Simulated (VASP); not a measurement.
# CoSbH4 (Cmmm) in VASP: notebook

CoSbH4 is run at these levels: PBE; tasks: relaxation of cell and atoms, single point.

All numbers are computed with VASP 6.6.1; they aren't measurements. Logs are shortened: lines on timing, memory, paths and dates and some standing lists are left out, and cuts for length are marked.

## 1. The cell of the first run

Symmetry: Cmmm, No. 65, orthorhombic system. Conventional cell: a = 4.967 Å, b = 4.981 Å, c = 8.849 Å, α = 90.00°, β = 90.00°, γ = 90.00°. Co (site symmetry mmm) has 4 Sb at 2.48 to 2.49 Å within 3.3 Å. Within 3.3 Å of Sb (site symmetry mmm) lie 4 Co at 2.48 to 2.49 Å. Within 1.0 Å of H (site symmetry m) lie 1 H at 0.75 Å.

The cell was generated, and may not be a known phase.

## 2. Relaxation of cell and atoms, PBE

Contents of INCAR:

```
SYSTEM = CoSbH4
PREC     = Accurate       ! precision mode
ENCUT    = 600            ! plane-wave cutoff, eV
EDIFF    = 1E-6           ! SCF threshold, eV
ISMEAR   = 0              ! smearing method
SIGMA    = 0.1            ! smearing width, eV
LREAL    = .False.        ! projectors in reciprocal space
LASPH    = .True.         ! aspherical terms in the spheres
NELM     = 80             ! most SCF steps
ALGO     = Normal         ! electronic algorithm
ISIF     = 3              ! what is computed and relaxed
LWAVE    = .False.        ! write WAVECAR
LCHARG   = .False.        ! write CHGCAR
GGA      = PE             ! functional
IBRION   = 2              ! ionic algorithm
NSW      = 100            ! ionic steps
EDIFFG   = -0.01          ! ionic threshold
```

Contents of KPOINTS:

```
Automatic mesh
0
Gamma
  10 10 4
  0 0 0
```

Contents of POSCAR:

```
CoSbH4
1.0
    2.4906081821     -2.4836171041      0.0000000000
    2.4906081821      2.4836171041      0.0000000000
    0.0000000000      0.0000000000      8.8491943565
Co Sb H
1 1 4
Direct
    0.0000000000      0.0000000000      0.0000000000
    0.5000000000      0.5000000000      0.0000000000
    0.3248533725      0.8248537760      0.5000000000
    0.6751466275      0.1751462240      0.5000000000
    0.1751462240      0.6751466275      0.5000000000
    0.8248537760      0.3248533725      0.5000000000
```

Potentials or basis: VASP PAW PBE potentials, release 64 (Co, Sb, H).

Launch:

```sh
> cat potpaw_PBE.64/Co/POTCAR potpaw_PBE.64/Sb/POTCAR potpaw_PBE.64/H/POTCAR > POTCAR
> mpirun -np 1 vasp_std > vasp.out
```

OUTCAR:

```text
SYSTEM = CoSbH4
   PREC = Accurate
   ENCUT = 600
   EDIFF = 1E-6
   ISMEAR = 0
   LREAL = .False.
   LASPH = .True.
   NELM = 80
   ISIF = 3
   GGA = PE
   IBRION = 2
   NSW = 100
   EDIFFG = -0.01

 ion  position               nearest neighbor table
   1  0.000  0.000  0.000-   2 2.48   2 2.48   2 2.49   2 2.49
   2  0.500  0.500  0.000-   1 2.48   1 2.48   1 2.49   1 2.49
   3  0.325  0.825  0.500-   5 0.75
   4  0.675  0.175  0.500-   6 0.75
   5  0.175  0.675  0.500-   3 0.75
   6  0.825  0.325  0.500-   4 0.75

  LATTYP: Found a base centered orthorhombic cell.
 ALAT       =     4.9672342082
 B/A-ratio  =     1.0028148775
 C/A-ratio  =     1.7815134108

  Lattice vectors:

 A1 = (  -2.4906081821,  -2.4836171041,   0.0000000000)
 A2 = (   2.4906081821,  -2.4836171041,   0.0000000000)
 A3 = (   0.0000000000,   0.0000000000,   8.8491943565)

Analysis of symmetry for initial positions (statically):
=====================================================================
 Subroutine PRICEL returns:
 Original cell was already a primitive cell.

 Routine SETGRP: Setting up the symmetry group for a
 base centered orthorhombic supercell.

 Subroutine GETGRP returns: Found  8 space group operations
 (whereof  8 operations were pure point group operations)
 out of a pool of  8 trial point group operations.

The static configuration has the point symmetry D_2h.

Analysis of symmetry for dynamics (positions and initial velocities):
=====================================================================
 Subroutine PRICEL returns:
 Original cell was already a primitive cell.

 Routine SETGRP: Setting up the symmetry group for a
 base centered orthorhombic supercell.

 Subroutine GETGRP returns: Found  8 space group operations
 (whereof  8 operations were pure point group operations)
 out of a pool of  8 trial point group operations.

The dynamic configuration has the point symmetry D_2h.

 Subroutine INISYM returns: Found  8 space group operations
 (whereof  8 operations are pure point group operations),
 and found     1 'primitive' translations

----------------------------------------------------------------------------------------

                                     Primitive cell

  volume of cell :     109.4772

  direct lattice vectors                    reciprocal lattice vectors
     2.490608182 -2.483617104  0.000000000     0.200754179 -0.201319277  0.000000000
     2.490608182  2.483617104  0.000000000     0.200754179  0.201319277  0.000000000
     0.000000000  0.000000000  8.849194356     0.000000000  0.000000000  0.113004637

  length of vectors
     3.517311905  3.517311905  8.849194356     0.284309148  0.284309148  0.113004637

  position of ions in fractional coordinates (direct lattice)
     0.000000000  0.000000000  0.000000000
     0.500000000  0.500000000  0.000000000
     0.324853373  0.824853776  0.500000000
     0.675146627  0.175146224  0.500000000
     0.175146224  0.675146627  0.500000000
     0.824853776  0.324853373  0.500000000

  ion indices of the primitive-cell ions
   primitive index   ion index
                 1           1
                 2           2
                 3           3
                 4           4
                 5           5
                 6           6

----------------------------------------------------------------------------------------

 KPOINTS: Automatic mesh

Automatic generation of k-mesh.
 Grid dimensions read from file:
 generate k-points for:   10   10    4

 Generating k-lattice:

  Cartesian coordinates                     Fractional coordinates (reciprocal lattice)
     0.020075418 -0.020131928  0.000000000     0.100000000  0.000000000  0.000000000
     0.020075418  0.020131928  0.000000000     0.000000000  0.100000000  0.000000000
     0.000000000  0.000000000  0.028251159     0.000000000  0.000000000  0.250000000

  Length of vectors
     0.028430915  0.028430915  0.028251159

  Shift w.r.t. Gamma in fractional coordinates (k-lattice)
     0.000000000  0.000000000  0.000000000

 Subroutine IBZKPT returns following result:
 ===========================================

 Found     93 irreducible k-points:

 Following reciprocal coordinates:
            Coordinates               Weight
  0.000000  0.000000  0.000000      1.000000
  0.100000  0.000000  0.000000      4.000000
  0.200000  0.000000  0.000000      4.000000
  0.300000 -0.000000  0.000000      4.000000
  0.400000  0.000000  0.000000      4.000000
  0.500000  0.000000  0.000000      2.000000
[... 16 lines left out ...]
  0.300000  0.300000  0.000000      2.000000
  0.400000  0.300000  0.000000      4.000000
 [... further k-points ...]
   k-points           NKPTS =     93   k-points in BZ     NKDIM =     93   number of bands    NBANDS=     13
   number of dos      NEDOS =    301   number of ions     NIONS =      6
   total plane-waves  NPLWV =  56448
   dimension x,y,z NGX =    28 NGY =   28 NGZ =   72
   dimension x,y,z NGXF=    56 NGYF=   56 NGZF=  144
   ions per type =               1   1   4
   NGX,Y,Z   is equivalent  to a cutoff of  13.23, 13.23, 13.53 a.u.
   NGXF,Y,Z  is equivalent  to a cutoff of  26.47, 26.47, 27.05 a.u.
 SYSTEM =  CoSbH4
   PREC   = accura    normal or accurate (medium, high low for compatibility)
   ISTART =      0    job   : 0-new  1-cont  2-samecut
   ICHARG =      2    charge: 1-file 2-atom 10-const
   ISPIN  =      1    spin polarized calculation?
   LNONCOLLINEAR =      F non collinear calculations
   LSORBIT =      F    spin-orbit coupling
   LASPH  =      T    aspherical Exc in radial PAW
   ENCUT  =  600.0 eV  44.10 Ry    6.64 a.u.   7.02  7.02 17.67*2*pi/ulx,y,z
   NELM   =     80;   NELMIN=  2; NELMDL= -5     # of ELM steps
   EDIFF  = 0.1E-05   stopping-criterion for ELM
   LREAL  =      F    real-space projection
   EDIFFG = -.1E-01   stopping-criterion for IOM
   NSW    =    100    number of steps for IOM
   IBRION =      2    ionic relax: 0-MD 1-quasi-New 2-CG
   NFREE  =      1    steps in history (QN), initial steepest desc. (CG)
   ISIF   =      3    stress and relaxation
   ISYM   =      2    0-nonsym 1-usesym 2-fastsym
   POTIM  = 0.5000    time-step for ionic-motion
   TEBEG  =    0.0;   TEEND  =   0.0 temperature during run
   PSTRESS=    0.0 pullay stress
   NELECT =      18.0000    total number of electrons
   NUPDOWN=      -1.0000    fix difference up-down
   EMIN   =  10.00;   EMAX   =-10.00  energy-range for DOS
   EFERMI =   0.00;   METHOD = LEGACY
   ISMEAR =     0;   SIGMA  =   0.10  broadening in eV -4-tet -1-fermi 0-gaus
   EFERMI_NEDOS =   21; number of points for ismear=-14 and -15
   IALGO  =     38    algorithm
   IMIX   =      4    mixing-type and parameters
     AMIX     =   0.40;   BMIX     =  1.00
     AMIX_MAG =   1.60;   BMIX_MAG =  1.00
  volume/ion in A,a.u.               =      18.25       123.13
  Fermi-wavevector in a.u.,A,eV,Ry     =   0.896859  1.694819 10.943941  0.804357
  Thomas-Fermi vector in A             =   2.019371
   LORBIT       =      0    0 simple, 1 ext, 2 COOP (PROOUT), +10 PAW based schemes
   GGA     = PE    functional components
   LHFCALC =     F    Hartree Fock is set to
   AEXX    =    0.0000 exact exchange contribution
   IVDW    =     0    specifies the selected vdW correction
   LEPSILON=     F    determine dielectric tensor
   LRPA    =     F    only Hartree local field effects (RPA)
 conjugate gradient relaxation of ions
 non-spin polarized calculation
 Gauss-broadening in eV      SIGMA  =   0.10
  energy-cutoff  :      600.00
  volume of cell :      109.48
 maximum number of plane-waves:      3679
   NGX = 15   NGY = 15   NGZ = 35

--------------------------------------- Ionic step        1  -------------------------------------------

 number of electron      17.9999994 magnetization

 Free energy of the ion-electron system (eV)
  ---------------------------------------------------
  ext. energy  EPLUGINS =         0.00000000
  ---------------------------------------------------
  free energy    TOTEN  =       -22.84909748 eV

  energy without entropy =      -22.83624871  energy(sigma->0) =      -22.84267310

------------------------ aborting loop because EDIFF is reached ----------------------------------------

  FORCE on cell =-STRESS in cart. coord.  units (eV):
  Direction    XX          YY          ZZ          XY          YZ          ZX
  --------------------------------------------------------------------------------------
  -------------------------------------------------------------------------------------
  Total       -0.1157342     -0.1090800     -0.0145247      0.0000000      0.0000000      0.0000000
  in kB       -1.6937464     -1.5963640     -0.2125667      0.0000000      0.0000000      0.0000000
  external PRESSURE =      -1.1675590 kB  Pullay stress =       0.0000000 kB
[... 105 lines left out ...]
  energy  without entropy=      -22.8363350149  energy(sigma->0) =      -22.84275051

--------------------------------------- Ionic step        4  -------------------------------------------

 number of electron      17.9999993 magnetization

 Free energy of the ion-electron system (eV)
  ---------------------------------------------------
  ext. energy  EPLUGINS =         0.00000000
  ---------------------------------------------------
  free energy    TOTEN  =       -22.84922941 eV

  energy without entropy =      -22.83643119  energy(sigma->0) =      -22.84283030

 E-fermi :   0.4976     XC(G=0):  -6.8334

 val. band max:        0.4926416176   @ k =  -0.2000   0.1000   0.0000
 cond. band min:       0.5030830981   @ k =   0.2000   0.1000   0.2500
 fundamental gap:      0.0104414804
 Fermi energy:         0.4975850095

 k-point     1 :       0.0000    0.0000    0.0000
  band No.  band energies     occupation
      1     -10.4562      2.00000
      2      -7.3829      2.00000
      3      -3.0191      2.00000
      4      -1.9014      2.00000
      5      -1.3216      2.00000
      6      -0.6291      2.00000
      7       0.0692      2.00000
      8       0.0780      2.00000
      9       0.1022      2.00000
     10       1.6076      0.00000
     11       1.6300      0.00000
     12       5.2201      0.00000
     13       5.3499      0.00000
[... 353 lines left out ...]
 k-point    24 :       0.4000    0.3000    0.0000
  band No.  band energies     occupation
      1      -8.3344      2.00000
      2      -5.3395      2.00000
      3      -5.1348      2.00000
      4      -3.6323      2.00000
      5      -2.5147      2.00000
      6      -0.9991      2.00000
      7      -0.2220      2.00000
      8       0.0655      2.00000
      9       0.3485      1.96499
     10       1.4895      0.00000
     11       1.5420      0.00000
     12       4.1646      0.00000
     13       4.9649      0.00000

 [... further k-points ...]

------------------------ aborting loop because EDIFF is reached ----------------------------------------

  FORCE on cell =-STRESS in cart. coord.  units (eV):
  Direction    XX          YY          ZZ          XY          YZ          ZX
  --------------------------------------------------------------------------------------
  -------------------------------------------------------------------------------------
  Total       -0.0031806      0.0013964     -0.0254828     -0.0000000      0.0000000      0.0000000
  in kB       -0.0466688      0.0204887     -0.3739068     -0.0000000      0.0000000      0.0000000
  external PRESSURE =      -0.1333623 kB  Pullay stress =       0.0000000 kB
[... 21 lines left out ...]
  FREE ENERGIE OF THE ION-ELECTRON SYSTEM (eV)
  ---------------------------------------------------
  free  energy   TOTEN  =       -22.8492294106 eV

  energy  without entropy=      -22.8364311939  energy(sigma->0) =      -22.84283030

 reached required accuracy - stopping structural energy minimisation
```

Wall time 3.1 min (1 thread of Intel Xeon Platinum 8488C (Sapphire Rapids), shared host); peak memory 0.39 GiB.

Results:

| Quantity | Value |
| --- | --- |
| Free energy | -22.8492 eV |
| Relaxed volume | 18.20 Å³/atom |
| Relaxed cell | a = 3.513 Å, b = 3.513 Å, c = 8.847 Å, α = 90.00°, β = 90.00°, γ = 89.82° |
| Space group after relaxing (to 0.1 Å) | Cmmm (No. 65) |
| Energy gained by relaxing | 0.0 meV/atom |
| Ionic steps | 4 |
| Pressure after relaxing | 0.0 GPa |
| Band gap on the k mesh | zero (bands 9 and 10 overlap by 0.39 eV) |

The path:
| step | energy change (eV) | largest force (eV/Å) | pressure (GPa) | volume (Å³) |
| --- | --- | --- | --- | --- |
| 1 | 0.0000 | 0.0188 | -0.12 | 109.48 |
| 2 | 0.0000 | 0.0677 | 0.00 | 109.27 |
| 3 | -0.0001 | 0.0229 | -0.05 | 109.38 |
| 4 | -0.0001 | 0.0011 | -0.01 | 109.19 |

Final structure:
```
Co Sb H
1.0
     2.48808   -2.48019    0.00000
     2.48808    2.48019    0.00000
     0.00000    0.00000    8.84737
Co Sb H
1 1 4
Direct
  0.00000 0.00000 0.00000
  0.50000 0.50000 0.00000
  0.32487 0.82488 0.50000
  0.67513 0.17512 0.50000
  0.17512 0.67513 0.50000
  0.82488 0.32487 0.50000
```

Levels at points of the mesh, in eV from the Fermi level:
```
           k point  band 7  band 8  band 9  band 10  band 11  band 12
(0.00, 0.00, 0.00)   -0.43   -0.42   -0.40     1.11     1.13     4.72
(0.50, 0.00, 0.00)   -0.63   -0.41   -0.19     1.48     2.86     5.36
(0.50, 0.50, 0.00)   -0.83   -0.57   -0.19     0.45     0.78     1.29
(0.00, 0.00, 0.50)   -0.43   -0.42   -0.42     1.11     1.13     3.62
(0.50, 0.00, 0.50)   -0.63   -0.41   -0.19     1.51     2.96     5.36
(0.50, 0.50, 0.50)   -0.83   -0.57   -0.19     0.45     0.78     1.29
```

Caveat: spin-orbit coupling is left out, which moves the levels of the heavy elements; the run has no spin polarisation.

## 3. Single point, PBE, collinear spin, ferromagnetic start

This run uses another cell than the first one, of 14.19 Å³/atom.

Contents of INCAR:

```
SYSTEM = CoSbH4
ALGO = Normal
EDIFF = 1E-6
ENCUT = 520
GGA = PE
ISIF = 2
ISMEAR = 0
ISPIN = 2
LASPH = .TRUE.
LCHARG = .FALSE.
LMAXMIX = 4
LORBIT = 11
LREAL = .FALSE.
LWAVE = .FALSE.
MAGMOM = 0.47 0.28 0 0 0 0
NBANDS = 22
NELM = 150
PREC = Accurate
SIGMA = 0.1
```

Contents of KPOINTS:

```
k-points
0
G
  8 8 6
  0 0 0
```

Contents of POSCAR:

```
CoSbH4
1.0
    2.6303762957     -2.6830382606      0.0000000000
    2.6303762957      2.6830382606      0.0000000000
    0.0000000000      0.0000000000      6.0337893808
Co Sb H
1 1 4
Direct
    0.5000000000      0.5000000000      0.5000000000
    0.0000000000      0.0000000000      0.5000000000
    0.5831081499      0.5831081499      0.7559306821
    0.4168918501      0.4168918501      0.7559306821
    0.4168918501      0.4168918501      0.2440693179
    0.5831081499      0.5831081499      0.2440693179
```

Potentials or basis: VASP PAW PBE potentials, release 64 (Co, Sb, H).

Launch:

```sh
> cat potpaw_PBE.64/Co/POTCAR potpaw_PBE.64/Sb/POTCAR potpaw_PBE.64/H/POTCAR > POTCAR
> mpirun -np 1 vasp_std > vasp.out
```

Wall time 2.7 min (1 thread of Intel Xeon Platinum 8488C (Sapphire Rapids), shared host); peak memory 0.39 GiB.

Results (log left out):

- Free energy: -23.0278 eV
- Pressure: -0.1 GPa
- Largest force: 0.018 eV/Å
- Net moment: 1.25 μB per cell
- Site moments: Co +0.48; Sb +0.29; H +0.01 μB
- Valence electrons inside the program's atomic spheres: Co 8.50; Sb 2.40; H 0.59

Forces in eV/Å, atoms in the order of the input:
```
Co   0.000  0.000  0.000
Sb   0.000  0.000  0.000
H    0.001  0.000  0.018
H   -0.001  0.000  0.018
H   -0.001  0.000 -0.018
H    0.001  0.000 -0.018
```

Stress tensor (GPa, compression positive):
```
-0.28  0.00  0.00
 0.00 -0.22  0.00
 0.00  0.00  0.11
```

Levels at points of the mesh, in eV from the Fermi level:
Spin up:
| k point | band 6 | band 7 | band 8 | band 9 | band 10 | band 11 | band 12 | band 13 | band 14 | band 15 |
| --- | --- | --- | --- | --- | --- | --- | --- | --- | --- | --- |
| (0.00, 0.00, 0.00) | -1.92 | -1.70 | -0.83 | -0.52 | -0.36 | 0.12 | 2.07 | 5.87 | 6.37 | 6.42 |
| (0.50, 0.00, 0.00) | -2.80 | -2.15 | -1.31 | -0.16 | 1.06 | 2.23 | 3.39 | 4.51 | 5.33 | 5.71 |
| (0.50, 0.50, 0.00) | -3.11 | -2.22 | -1.46 | -1.17 | -0.70 | -0.46 | 3.61 | 3.82 | 4.27 | 5.17 |
| (0.00, 0.00, 0.50) | -1.93 | -1.70 | -0.78 | -0.71 | -0.01 | 0.15 | 3.80 | 4.71 | 5.17 | 6.56 |
| (0.50, 0.00, 0.50) | -2.80 | -2.16 | -1.30 | -0.43 | 1.70 | 3.30 | 3.42 | 5.26 | 5.39 | 5.96 |
| (0.50, 0.50, 0.50) | -3.17 | -2.25 | -1.41 | -1.17 | -0.70 | -0.68 | 2.68 | 4.00 | 5.14 | 5.91 |
Spin down:
| k point | band 4 | band 5 | band 6 | band 7 | band 8 | band 9 | band 10 | band 11 | band 12 | band 13 |
| --- | --- | --- | --- | --- | --- | --- | --- | --- | --- | --- |
| (0.00, 0.00, 0.00) | -2.22 | -1.79 | -1.41 | -1.21 | -0.66 | -0.02 | 0.36 | 0.43 | 2.46 | 6.15 |
| (0.50, 0.00, 0.00) | -4.37 | -3.14 | -2.40 | -1.62 | -0.99 | 0.77 | 1.31 | 2.35 | 3.84 | 4.67 |
| (0.50, 0.50, 0.00) | -3.95 | -3.49 | -2.65 | -1.75 | -1.13 | -0.85 | -0.11 | 0.68 | 3.90 | 3.97 |
| (0.00, 0.00, 0.50) | -2.24 | -1.78 | -1.42 | -1.21 | -0.60 | 0.23 | 0.38 | 0.40 | 3.85 | 5.28 |
| (0.50, 0.00, 0.50) | -4.35 | -3.28 | -2.40 | -1.64 | -0.98 | 0.43 | 2.02 | 3.37 | 3.88 | 5.36 |
| (0.50, 0.50, 0.50) | -3.90 | -3.46 | -2.72 | -1.78 | -1.09 | -0.85 | -0.09 | 0.43 | 2.96 | 4.24 |

Caveat: spin-orbit coupling is left out, which moves the levels of the heavy elements; a cell with one magnetic atom can't hold antiferromagnetic order, which such compounds often take.
